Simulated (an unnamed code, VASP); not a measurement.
## La2SnO4 in VASP and in the unnamed code

INCAR

```
SYSTEM = La2SnO4
PREC = Accurate
ENCUT = 600
EDIFF = 1E-6
ISMEAR = 0
SIGMA = 0.15
LREAL = .False.
LASPH = .True.
NELM = 60
ALGO = Normal
ISIF = 3
LWAVE = .False.
LCHARG = .False.
GGA = PE
IBRION = 2
NSW = 36
EDIFFG = -0.08
```

Contents of KPOINTS:

```
regular mesh
0
Gamma
  4 4 4
  0 0 0
```

The input POSCAR:

```
La2SnO4
1.0
   -2.0500000000      2.0500000000      7.1500000000
    2.0500000000     -2.0500000000      7.1500000000
    2.0500000000      2.0500000000     -7.1500000000
La Sn O
2 1 4
Direct
    0.3500000000      0.3500000000      0.0000000000
    0.6500000000      0.6500000000      0.0000000000
    0.0600000000      0.0600000000      0.0000000000
    0.0000000000      0.5000000000      0.5000000000
    0.5000000000      0.0000000000      0.5000000000
    0.2500000000      0.7500000000      0.5000000000
    0.7500000000      0.2500000000      0.5000000000
```

Input for the unnamed code:

```yaml
crystal:
  lattice:
    - [-2.05, 2.05, 7.15]
    - [2.05, -2.05, 7.15]
    - [2.05, 2.05, -7.15]
  atoms:
    - { symbol: La, position: [0.35, 0.35, 0.0] }
    - { symbol: La, position: [0.65, 0.65, 0.0] }
    - { symbol: Sn, position: [0.06, 0.06, 0.0] }
    - { symbol: O, position: [0.0, 0.5, 0.5] }
    - { symbol: O, position: [0.5, 0.0, 0.5] }
    - { symbol: O, position: [0.25, 0.75, 0.5] }
    - { symbol: O, position: [0.75, 0.25, 0.5] }
basis:
  ecutwfc: 420
kpoints:
  mp_grid: { grid: [4, 4, 4] }
hamiltonian:
  xc: pbe
scf:
  occupations: { method: gaussian, width: 0.15 }
  lower_state_search: "off"
output:
  forces: true
  stress: true
  eigenvalues: true
relax:
  adjacent_minimum: "off"
  f_tol: 0.08
  max_steps: 16
  cell: { stress_tol: 0.8 }
```

Alike in both runs: task relaxation of cell and atoms; functional PBE; k mesh 4 × 4 × 4; occupations gaussian, width 0.15 eV; no spin polarisation.

```csv
,VASP,unnamed code
version,VASP 6.6.1,unnamed code
potentials or method,"VASP PAW PBE potentials, release 64 (La, Sn_d, O)","scalar-relativistic, plane waves, PAW"
plane-wave cutoff (eV),600,420
valence electrons in the cell,60,60
```

The unnamed code gave:

- gap on the k mesh at the Fermi level, each at its own relaxed structure (eV): 1.86
- relaxed volume (Å³/atom): 17.41
- relaxed length of the cell vector where the two differ most in proportion (Å): 7.833

Problem. Which values does VASP return?

Solution. gap on the k mesh at the Fermi level, each at its own relaxed structure (eV): 1.89; relaxed volume (Å³/atom): 17.08; relaxed length of the cell vector where the two differ most in proportion (Å): 7.691.

The k mesh is coarse, so the values compare programs but aren't converged. Spin-orbit coupling is off throughout.

How long it took:

|  | VASP | unnamed code |
| --- | --- | --- |
| wall time | not given | 27 s |
| run on | 1 core | 1 thread |
| processor | Intel Xeon 6975P-C (Granite Rapids) | AMD EPYC 9R45 (Zen 5) |
| launch command | `mpirun -np 1 vasp_std > vasp.out` | `dft run input.yaml --threads 1 --pin off --max-ram 2560MiB --backend cpu --events-out ev --progress --plain --runs-dir out` |

Each run was timed once on a shared host, so it is rough. The unnamed code's time covers its whole relaxation, of 9 steps. The unnamed code was a development build. These times show the scale of the cost.
